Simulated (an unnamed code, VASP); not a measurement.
# One calculation of SnO2, two programs

Contents of INCAR:

```
SYSTEM = SnO2
PREC = Accurate ; ENCUT = 520
EDIFF = 1E-6 ; ISMEAR = 0
SIGMA = 0.014 ; LREAL = .False.
LASPH = .True. ; NELM = 100
ALGO = Normal ; ISIF = 2
LWAVE = .False. ; LCHARG = .True.
GGA = PE ; LVHAR = .True.
NBANDS = 64 ; KPAR = 2
```

KPOINTS

```
regular mesh
0
Gamma
  9 9 9
  0 0 0
```

File POSCAR:

```
SnO2
1.0
   -5.3733100000      5.3733100000      1.6162330000
    5.3733100000     -5.3733100000      1.6162330000
    5.3733100000      5.3733100000     -1.6162330000
Sn O
4 8
Direct
    0.3510765000      0.8310675000      0.1821440000
    0.8310675000      0.6489235000      0.4799910000
    0.1689325000      0.3510765000      0.5200090000
    0.6489235000      0.1689325000      0.8178560000
    0.2056015000      0.1549285000      0.3605300000
    0.8450715000      0.2056015000      0.0506730000
    0.7943985000      0.8450715000      0.6394700000
    0.1549285000      0.7943985000      0.9493270000
    0.1610445000      0.5429605000      0.7040050000
    0.5429605000      0.8389555000      0.3819160000
    0.4570395000      0.1610445000      0.6180840000
    0.8389555000      0.4570395000      0.2959950000
```

input.yaml

```yaml
crystal:
  lattice:
    - [-5.37331, 5.37331, 1.616233]
    - [5.37331, -5.37331, 1.616233]
    - [5.37331, 5.37331, -1.616233]
  atoms:
    - { symbol: Sn, position: [0.3510765, 0.8310675, 0.182144] }
    - { symbol: Sn, position: [0.8310675, 0.6489235, 0.479991] }
    - { symbol: Sn, position: [0.1689325, 0.3510765, 0.520009] }
    - { symbol: Sn, position: [0.6489235, 0.1689325, 0.817856] }
    - { symbol: O, position: [0.2056015, 0.1549285, 0.36053] }
    - { symbol: O, position: [0.8450715, 0.2056015, 0.050673] }
    - { symbol: O, position: [0.7943985, 0.8450715, 0.63947] }
    - { symbol: O, position: [0.1549285, 0.7943985, 0.949327] }
    - { symbol: O, position: [0.1610445, 0.5429605, 0.704005] }
    - { symbol: O, position: [0.5429605, 0.8389555, 0.381916] }
    - { symbol: O, position: [0.4570395, 0.1610445, 0.618084] }
    - { symbol: O, position: [0.8389555, 0.4570395, 0.295995] }
hamiltonian:
  xc: pbe
  pseudopotentials: { kind: paw }
kpoints:
  mp_grid: { grid: [9, 9, 9] }
scf:
  occupations: { method: gaussian, width: 0.014 }
output:
  forces: true
  stress: true
  eigenvalues: true
```

Alike in both runs: task single point; functional PBE; k mesh 9 × 9 × 9; occupations gaussian, width 0.014 eV; no spin polarisation.

|  | VASP | unnamed code |
| --- | --- | --- |
| version | VASP 6.6.1 | unnamed code |
| potentials or method | VASP PAW PBE potentials, release 64 (Sn_d, O) | unnamed-code PAW |
| plane-wave cutoff (eV) | 520 | 420 |
| valence electrons in the cell | 104 | 104 |

|  | VASP | unnamed code | unnamed code less VASP |
| --- | --- | --- | --- |
| gap on the k mesh at the Fermi level (eV) | 1.76 | 1.78 | +0.022 |
| least direct gap on the mesh (eV) | 1.86 | 1.87 | +0.013 |
| pressure (GPa) | 0.2 | -0.3 | -0.49 |
| traceless stress, the component that is largest in VASP (GPa) | -0.18 | -0.32 | -0.147 |
| rms of the force components (eV/Å) | 0.088 | 0.101 | +0.0134 |

Atom by atom the forces differ by 0.018 eV/Å (rms over components). The functional is the same, so the differences come from potentials, cutoffs and numerics.

Noted on the unnamed code's run: odd divisions of the mesh miss points on the zone boundary, where band edges often lie, so the gap on the mesh can be too wide.

How long it took:

|  | VASP | unnamed code |
| --- | --- | --- |
| wall time | not given | 16 s |
| run on | 2 cores (one MPI rank each) | 4 threads |
| processor | Intel Xeon 6975P-C (Granite Rapids) | Arm Neoverse V2 |
| launch command | `mpirun -np 2 vasp_std > vasp.out` | `dft run input.yaml --threads 4 --pin off --max-ram 11264MiB --backend cpu --events-out ev --progress --plain --runs-dir out` |

Each time is that of a single run on a host shared with other jobs, which can slow it. A time includes anything else that the run computed. The unnamed code was a development build.
